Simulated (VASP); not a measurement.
# B16As15 (a cell with a defect) in VASP: electric field gradients with HSE06

Aim: the electric field gradients of B16As15 (a cell with a defect) with HSE06.

Everything below comes from runs of VASP 6.6.1. Logs are shortened: lines on timing, memory, paths and dates and some standing lists are left out, and cuts for length are marked.

### 1 The cell of the first run

The cell holds a defect, 31 atoms: a = 8.330 Å, b = 8.330 Å, c = 8.330 Å, α = 109.47°, β = 109.47°, γ = 109.47°.

### 2 Electric field gradients, HSE06, collinear spin

File POSCAR:

```
B16As15
1.0
   -4.8093417967      4.8093417967     -4.8093417967
    4.8093417967      4.8093417967      4.8093417967
    4.8093417967     -4.8093417967     -4.8093417967
B As
16 15
Direct
    0.0011917614     -0.0000705305      0.7522023528
   -0.0012240549      0.2482979139      0.4997059645
    0.0011827327      0.5007913921      0.2513212654
    0.0226288614      0.7688489149      0.0202392454
    0.2497954295      0.0001102947      0.5019053495
    0.2497858162      0.2505216034      0.2515176291
    0.2515068376      0.5009754737      0.0027600576
    0.2515219431      0.7513862850      0.7523925395
    0.5025315447      0.0001700256      0.2515767706
    0.5001325431      0.2502556674      0.0007797186
    0.4788022390      0.4968310281      0.7482191259
    0.5001136119      0.7493890575      0.5016530442
    0.7506566707     -0.0017727389      0.0011891317
    0.7506470219      0.2317399814      0.7507695114
    0.7506250643      0.4993808198      0.4830755289
    0.7506520564      0.7497612350      0.2496000985
   -0.0001132783     -0.0025244353      0.0003317701
    0.0013705430      0.2530074244      0.7515945536
    0.0013681657      0.5002007476      0.5044296447
   -0.0000983118      0.7489267361      0.2488774232
    0.2506405921      0.0002534668      0.7516405866
    0.2494343467      0.2493493232      0.5007603115
    0.2506257615      0.5002410021      0.2516312693
    0.2519067690      0.7505989200      0.0020111927
    0.4999194071      0.0022865981      0.5008331002
    0.4999101005      0.2494264704      0.2536895505
    0.5014444542      0.4996999460     -0.0004023426
    0.5014393962      0.7482153332      0.7511180215
    0.7506254679     -0.0001646665      0.2512388440
    0.7506862252      0.2522698795      0.0015911421
    0.7506727256      0.7501899346      0.5036714561
```

File INCAR.step1:

```
  PREC = Accurate
  ENCUT = 420
  ISMEAR = -1
  SIGMA = 0.01
  LREAL = False
  LASPH = True
  NELM = 200
  ALGO = Normal
  ISIF = 2
  LWAVE = True
  LCHARG = False
  ISPIN = 2
  MAGMOM = 0 0.03 0 0.28 0.02 0.02 0.02 0.02 0.03 0 0.28 0 0 -0.07 -0.07 0 -0.01 0 0 -0.01 0 0 0 0 0 0 -0.01 -0.01 0.01 0 0
  LORBIT = 11
  NUPDOWN = 1.0
  GGA = PE
  EDIFF = 1E-5
  NBANDS = 86
  GGA_COMPAT = False
```

File INCAR.step2:

```
  PREC = Accurate
  ENCUT = 420
  EDIFF = 1E-8
  ISMEAR = -1
  SIGMA = 0.01
  LREAL = False
  LASPH = True
  NELM = 200
  ALGO = Normal
  ISIF = 2
  LWAVE = False
  LCHARG = False
  ISPIN = 2
  MAGMOM = 0 0.03 0 0.28 0.02 0.02 0.02 0.02 0.03 0 0.28 0 0 -0.07 -0.07 0 -0.01 0 0 -0.01 0 0 0 0 0 0 -0.01 -0.01 0.01 0 0
  LORBIT = 11
  NUPDOWN = 1.0
  GGA = PE
  LHFCALC = True
  HFSCREEN = 0.2079
  PRECFOCK = Fast
  LEFG = True
  ISTART = 1
  NBANDS = 86
  GGA_COMPAT = False
```

File KPOINTS:

```
Automatic mesh
0
Gamma
  1 1 1
  0.25 0.25 0.25
```

Potentials or basis: VASP PAW PBE potentials, release 64 (B, As).

Launch:

```sh
cat potpaw_PBE.64/B/POTCAR potpaw_PBE.64/As/POTCAR > POTCAR
cp INCAR.step1 INCAR
mpirun -np 1 vasp_std > vasp.out
cp INCAR.step2 INCAR
mpirun -np 1 vasp_std > vasp.out
```

OUTCAR:

```text
PREC = Accurate
   ENCUT = 420
   EDIFF = 1E-8
   ISMEAR = -1
   LREAL = False
   LASPH = True
   NELM = 200
   ISIF = 2
   ISPIN = 2
   LORBIT = 11
   NUPDOWN = 1.0
   GGA = PE
   LHFCALC = True
   HFSCREEN = 0.2079
   PRECFOCK = Fast
   ISTART = 1

 ion  position               nearest neighbor table
   1  0.001  1.000  0.752-  17 2.08  21 2.08  31 2.08  18 2.11
   2  0.999  0.248  0.500-  29 2.07  18 2.08  19 2.08  22 2.08
   3  0.001  0.501  0.251-  20 2.08  23 2.08  30 2.08  19 2.11
   4  0.023  0.769  0.020-  24 2.02  17 2.03  20 2.03
   5  0.250  0.000  0.502-  21 2.08  22 2.08  25 2.08  20 2.09
   6  0.250  0.251  0.252-  23 2.08  22 2.08  26 2.08  17 2.09
   7  0.252  0.501  0.003-  23 2.08  24 2.08  18 2.08  27 2.09
   8  0.252  0.751  0.752-  21 2.08  24 2.08  19 2.08  28 2.09
   9  0.503  0.000  0.252-  29 2.07  25 2.08  26 2.08  24 2.08
  10  0.500  0.250  0.001-  27 2.08  21 2.08  30 2.08  26 2.11
  11  0.479  0.497  0.748-  22 2.02  28 2.03  27 2.03
  12  0.500  0.749  0.502-  28 2.08  23 2.08  31 2.08  25 2.11
  13  0.751  0.998  0.001-  29 2.08  17 2.08  28 2.08  30 2.11
  14  0.751  0.232  0.751-  18 2.03  25 2.03  30 2.04
  15  0.751  0.499  0.483-  19 2.03  26 2.03  31 2.04
  16  0.751  0.750  0.250-  29 2.08  27 2.08  20 2.08  31 2.12
  17  1.000  0.997  0.000-   4 2.03   1 2.08  13 2.08   6 2.09
  18  0.001  0.253  0.752-  14 2.03   2 2.08   7 2.08   1 2.11
  19  0.001  0.500  0.504-  15 2.03   2 2.08   8 2.08   3 2.11
  20  1.000  0.749  0.249-   4 2.03   3 2.08  16 2.08   5 2.09
  21  0.251  0.000  0.752-   5 2.08   8 2.08   1 2.08  10 2.08
[... 8 lines left out ...]
  30  0.751  0.252  0.002-  14 2.04   3 2.08  10 2.08  13 2.11
  31  0.751  0.750  0.504-  15 2.04   1 2.08  12 2.08  16 2.12

  LATTYP: Found a body centered cubic cell.
 ALAT       =     9.6186835934

  Lattice vectors:

 A1 = (  -4.8093417967,   4.8093417967,  -4.8093417967)
 A2 = (   4.8093417967,   4.8093417967,   4.8093417967)
 A3 = (   4.8093417967,  -4.8093417967,  -4.8093417967)

Analysis of symmetry for initial positions (statically):
=====================================================================
 Subroutine PRICEL returns:
 Original cell was already a primitive cell.

 Routine SETGRP: Setting up the symmetry group for a
 body centered cubic supercell.

 Subroutine GETGRP returns: Found  1 space group operations
 (whereof  1 operations were pure point group operations)
 out of a pool of 48 trial point group operations.

[... 403 lines left out ...]
 -----------------------------------------------------------------------------------
      8.42087      1.19714      1.18567         0.007473     -0.020703      0.000051
     -1.20605      3.59435     -6.01256        -0.026650     -0.006384      0.006618
      3.61148      1.20548      1.19410         0.008515      0.000135      0.019471
      3.68616      3.70915      3.49149        -0.010418      0.005075     -0.007233
      1.21301     -1.21195     -3.61466         0.012446     -0.014773      0.003198
      1.21317      1.19652     -1.20610         0.011046     -0.003856      0.013781
[... 23 lines left out ...]
     -2.38940      4.81591     -2.40471         0.042799     -0.035560     -0.028396
      2.42001      4.79583     -2.42465         0.043404      0.030908      0.037164
 -----------------------------------------------------------------------------------
    total drift:                                0.000038     -0.000007     -0.000091

  FREE ENERGIE OF THE ION-ELECTRON SYSTEM (eV)
  ---------------------------------------------------
  free  energy   TOTEN  =      -198.9857148983 eV

  energy  without entropy=     -198.9857148982  energy(sigma->0) =     -198.98571490

 Electric field gradients (V/A^2)
---------------------------------------------------------------------
 ion       V_xx      V_yy      V_zz      V_xy      V_xz      V_yz
---------------------------------------------------------------------
   1       0.592    -1.432     0.840     2.009     1.687     1.067
   2      -0.841     0.421     0.420     0.049    -0.043     1.069
   3       0.592     0.840    -1.432    -1.693    -2.009     1.073
   4       0.841    -0.419    -0.422     3.693    -3.696    -1.880
   5       0.947    -1.657     0.710    -0.448    -0.541    -0.332
   6       0.948     0.709    -1.657     0.538     0.449    -0.338
[... 23 lines left out ...]
  30     -15.855     7.927     7.928     6.778     6.823    27.266
  31     -15.853     7.930     7.923    -6.850    -6.836    27.256
---------------------------------------------------------------------

 Electric field gradients after diagonalization (V/A^2)
 (convention: |V_zz| > |V_xx| > |V_yy|)
----------------------------------------------------------------------
 ion       V_xx      V_yy      V_zz     asymmetry (V_yy - V_xx)/ V_zz
----------------------------------------------------------------------
   1      -2.670    -0.721     3.391       0.575
   2      -0.861    -0.629     1.490       0.156
   3      -2.670    -0.730     3.399       0.571
   4      -4.083    -2.301     6.384       0.279
   5       1.390     0.414    -1.803       0.541
   6       1.387     0.419    -1.806       0.536
[... 23 lines left out ...]
  30     -19.339   -17.606    36.946       0.047
  31     -19.329   -17.626    36.956       0.046
----------------------------------------------------------------------

           NMR quadrupolar parameters

 Cq : quadrupolar parameter    Cq=e*Q*V_zz/h
 eta: asymmetry parameters     (V_yy - V_xx)/ V_zz
 Q  : nuclear electric quadrupole moment in mb (millibarn)
----------------------------------------------------------------------
 ion       Cq(MHz)       eta       Q (mb)
----------------------------------------------------------------------
   1       0.008       0.575       1.000
   2       0.004       0.156       1.000
   3       0.008       0.571       1.000
   4       0.015       0.279       1.000
   5      -0.004       0.541       1.000
   6      -0.004       0.536       1.000
[... 23 lines left out ...]
  30       0.089       0.047       1.000
  31       0.089       0.046       1.000
----------------------------------------------------------------------

 total charge

# of ion       s       p       d       tot
------------------------------------------
    1        0.649   1.148   0.000   1.797
    2        0.647   1.167   0.000   1.814
    3        0.649   1.148   0.000   1.797
    4        0.662   1.110   0.000   1.773
    5        0.649   1.155   0.000   1.803
    6        0.649   1.155   0.000   1.803
[... 23 lines left out ...]
   30        1.180   1.690   0.089   2.959
   31        1.180   1.690   0.089   2.959
--------------------------------------------------
tot         28.145  43.570   1.373  73.088

 magnetization (x)

# of ion       s       p       d       tot
------------------------------------------
    1        0.000  -0.001   0.000  -0.001
    2        0.004   0.020   0.000   0.024
    3        0.000  -0.001   0.000  -0.001
    4        0.040   0.232   0.000   0.272
    5        0.005   0.015   0.000   0.020
    6        0.005   0.015   0.000   0.020
[... 23 lines left out ...]
   30        0.000   0.006  -0.002   0.003
   31        0.000   0.006  -0.002   0.003
--------------------------------------------------
tot          0.077   0.393   0.042   0.512
```

OSZICAR.step1:

```text
N       E                     dE             d eps       ncg     rms          rms(c)
DAV:   1     0.380154689579E+03    0.38015E+03   -0.45078E+04   344   0.104E+03
DAV:   2    -0.141945849108E+03   -0.52210E+03   -0.49330E+03   412   0.193E+02
DAV:   3    -0.178783335528E+03   -0.36837E+02   -0.36225E+02   432   0.492E+01
DAV:   4    -0.179462098844E+03   -0.67876E+00   -0.67519E+00   408   0.675E+00
DAV:   5    -0.179483728724E+03   -0.21630E-01   -0.21593E-01   432   0.106E+00    0.187E+01
DAV:   6    -0.171716786954E+03    0.77669E+01   -0.18286E+01   384   0.958E+00    0.946E+00
DAV:   7    -0.170856714052E+03    0.86007E+00   -0.33413E+00   432   0.425E+00    0.353E+00
DAV:   8    -0.170774593445E+03    0.82121E-01   -0.27161E-01   400   0.159E+00    0.112E+00
DAV:   9    -0.170778492300E+03   -0.38989E-02   -0.52938E-02   400   0.747E-01    0.406E-01
DAV:  10    -0.170778179201E+03    0.31310E-03   -0.35741E-03   408   0.222E-01    0.171E-01
DAV:  11    -0.170779768748E+03   -0.15895E-02   -0.24357E-03   408   0.136E-01    0.778E-02
DAV:  12    -0.170780036119E+03   -0.26737E-03   -0.47521E-04   400   0.628E-02    0.393E-02
DAV:  13    -0.170780066025E+03   -0.29906E-04   -0.76112E-05   400   0.248E-02    0.211E-02
DAV:  14    -0.170780079641E+03   -0.13616E-04   -0.27277E-05   288   0.141E-02    0.129E-02
DAV:  15    -0.170780080938E+03   -0.12970E-05   -0.79499E-06   248   0.738E-03
   1 F= -.17078008E+03 E0= -.17078004E+03  d E =-.764530E-04  mag=     1.0000
```

Wall time 40 min (1 thread of Oxide Virtual Turin-like, shared host); peak memory 0.7 GiB.

What came out:

| Property | Result |
| --- | --- |
| Free energy | -198.9857 eV |
| Pressure | -3.7 GPa |
| Largest force | 0.133 eV/Å |
| Net moment | 1.00 μB per cell |
| Site moments | B -0.00, +0.02, +0.27, -0.07 (each value once); As -0.01, +0.00, -0.00, +0.01 (each value once) μB |
| Largest electric field gradient by atom | B +3.4, +1.5, +6.4, -1.8, +4.2, +25.7, +4.3 (each value once); As -26.0, +35.9, -23.6, -30.4, -30.3, +28.1, +36.9, +37.0 (each value once) V/Å² |
| Valence electrons inside the program's atomic spheres | B 1.80, 1.81, 1.77, 1.79, 1.72 (each value once); As 2.97, 2.96, 2.98 (each value once) |

Forces on the atoms (eV/Å):
```
B    0.007 -0.021  0.000
B   -0.027 -0.006  0.007
B    0.009  0.000  0.019
B   -0.010  0.005 -0.007
B    0.012 -0.015  0.003
B    0.011 -0.004  0.014
B    0.011  0.004 -0.016
B    0.011  0.013 -0.003
B   -0.027  0.006 -0.006
B    0.009  0.020  0.000
B   -0.006 -0.007  0.006
B    0.008  0.000 -0.021
B   -0.037  0.012  0.012
B   -0.082 -0.075 -0.073
B   -0.083  0.072  0.071
B   -0.034 -0.011 -0.013
As   0.044  0.051 -0.023
As  -0.038  0.034 -0.031
As  -0.040  0.032 -0.033
As   0.044  0.023 -0.049
As   0.009  0.002 -0.004
As   0.026 -0.040  0.042
As   0.010  0.003 -0.004
As   0.026  0.038 -0.036
As  -0.035 -0.034  0.027
As  -0.037 -0.027  0.037
As   0.044 -0.056  0.020
As   0.042 -0.019  0.057
As   0.045  0.004 -0.004
As   0.043 -0.036 -0.028
As   0.043  0.031  0.037
```

Electric field gradients, principal values (V/Å²):
```
 atom    least   middle  greatest (by size)
  1 B   -0.721   -2.670               3.391
  2 B   -0.629   -0.861               1.490
  3 B   -0.730   -2.670               3.399
  4 B   -2.301   -4.083               6.384
  5 B    0.414    1.390              -1.803
  6 B    0.419    1.387              -1.806
  7 B    0.407    1.397              -1.804
  8 B    0.415    1.391              -1.806
  9 B   -0.629   -0.864               1.493
 10 B   -0.730   -2.672               3.402
 11 B   -2.303   -4.104               6.407
 12 B   -0.721   -2.670               3.391
 13 B   -1.988   -2.261               4.250
 14 B  -12.245  -13.456              25.701
 15 B  -12.266  -13.464              25.731
 16 B   -1.999   -2.262               4.261
17 As    2.301   23.697             -25.998
18 As  -17.217  -18.672              35.889
19 As  -17.210  -18.708              35.919
20 As    2.292   23.692             -25.984
21 As    7.110   16.468             -23.578
22 As    7.362   22.996             -30.357
23 As    7.113   16.470             -23.583
24 As    7.395   22.917             -30.312
25 As  -17.242  -18.658              35.900
26 As  -17.252  -18.688              35.940
27 As    2.200   23.838             -26.038
28 As    2.246   23.763             -26.010
29 As   -9.056  -19.015              28.071
30 As  -17.606  -19.339              36.946
31 As  -17.626  -19.329              36.956
```

Caveat: the k points lie up to 0.92 Å⁻¹ apart, too coarse for converged energies, forces and pressures; without QUAD_EFG the Cq values of the log hold for a quadrupole moment of 1 mb, not for the nuclei; the PAW data sets were made with another functional, which shifts forces and pressure a little; the total moment is fixed, so each spin has its own Fermi level and the state may be an excited one.
